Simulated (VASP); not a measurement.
# Na3B4H16 (a cell with a defect): single point with PBEsol

System: Na3B4H16 (a cell with a defect).

```
Na B H
1.0
     9.72979    0.00000    0.00000
     0.00000    4.77952    0.00000
     0.00000    0.00000    6.56590
Na B H
3 4 16
Direct
  0.43720 0.60954 0.63268
  0.06299 0.34798 0.07088
  0.79697 0.17692 0.46973
  0.27640 0.24691 0.35651
  0.79195 0.22119 0.01497
  0.65494 0.76799 0.71500
  0.03695 0.92620 0.78099
  0.20101 0.39908 0.46152
  0.70734 0.42908 0.08722
  0.77831 0.85291 0.76296
  0.07928 0.92819 0.61286
  0.60159 0.75363 0.88326
  0.95809 0.75621 0.84592
  0.21759 0.05352 0.26030
  0.88334 0.34510 0.91916
  0.35062 0.46275 0.21851
  0.85855 0.02975 0.10932
  0.59051 0.99518 0.65685
  0.14412 0.84611 0.84750
  0.39442 0.19351 0.41670
  0.70193 0.11162 0.92350
  0.66965 0.56282 0.58528
  0.99530 0.17568 0.77327
```

| Property | Result |
| --- | --- |
| Program | VASP 6.6.1 |
| Task | single point |
| Functional | PBEsol |
| Potentials or basis | VASP PAW PBE potentials, release 64 (Na_pv, B, H) |
| Cutoff | 420 eV |
| k mesh | 1 × 2 × 2 |
| Occupations | fermi-dirac, width 0.05 eV |
| Spin | no spin polarisation |
| Dipole correction | no |
| Further INCAR settings | ALGO = Normal; EDIFF = 1e-06; NBANDS = 42 |

```json
{
 "Pressure": "-1.9 GPa",
 "Largest force": "2.663 eV/Å",
 "Band gap on the k mesh": "zero (an odd number of electrons rules out a gap without spin polarisation)"
}
```

Forces in eV/Å, atoms in the order of the input:
```
Na  -0.861 -0.235 -0.381
Na   0.607  0.075  0.128
Na  -0.136 -0.198  0.199
B    1.133  1.836 -1.561
B    0.343  1.324  1.177
B    1.178  1.578 -0.272
B   -0.012  0.327 -0.065
H    0.214 -0.272  0.028
H    1.178 -1.165 -0.094
H   -0.714 -0.478 -0.535
H    0.178 -0.300 -1.596
H   -0.132 -0.980 -0.173
H   -0.762 -0.066  0.055
H    0.403  0.504  0.282
H   -0.796  0.371  0.186
H   -1.496 -1.414  0.814
H   -0.642  0.641  0.248
H    0.534 -1.035 -0.527
H    0.992  0.204  0.740
H   -0.364 -0.493  0.505
H   -0.584 -0.347 -0.255
H   -0.462  0.790  0.768
H    0.201 -0.667  0.329
```

Stress tensor (GPa, compression positive):
```
-1.13  0.67 -0.08
 0.67 -3.38  0.47
-0.08  0.47 -1.09
```

Levels at points of the mesh, in eV from the Fermi level:
```csv
k point,band 21,band 22,band 23,band 24,band 25,band 26,band 27,band 28
"(0.00, 0.00, 0.00)",-1.38,-0.93,-0.71,-0.22,0.05,3.74,4.43,5.20
"(0.00, 0.50, 0.00)",-1.48,-1.03,-0.63,-0.36,-0.05,4.63,4.92,5.13
"(0.00, 0.00, 0.50)",-1.42,-0.86,-0.66,-0.24,-0.10,4.25,4.88,5.32
"(0.00, 0.50, 0.50)",-1.37,-1.06,-0.54,-0.36,0.08,4.34,5.11,5.46
```

Wall time 53 s on 1 thread of Intel Xeon 8481C, on a shared host, peak memory 0.32 GiB.

Caveat: the k points lie up to 0.66 Å⁻¹ apart, too coarse for converged energies and pressures of a metal; the PAW data sets were made with another functional, which shifts forces and pressure a little; an odd number of electrons without spin polarisation forces a metal; a magnetic or distorted state may lie lower.
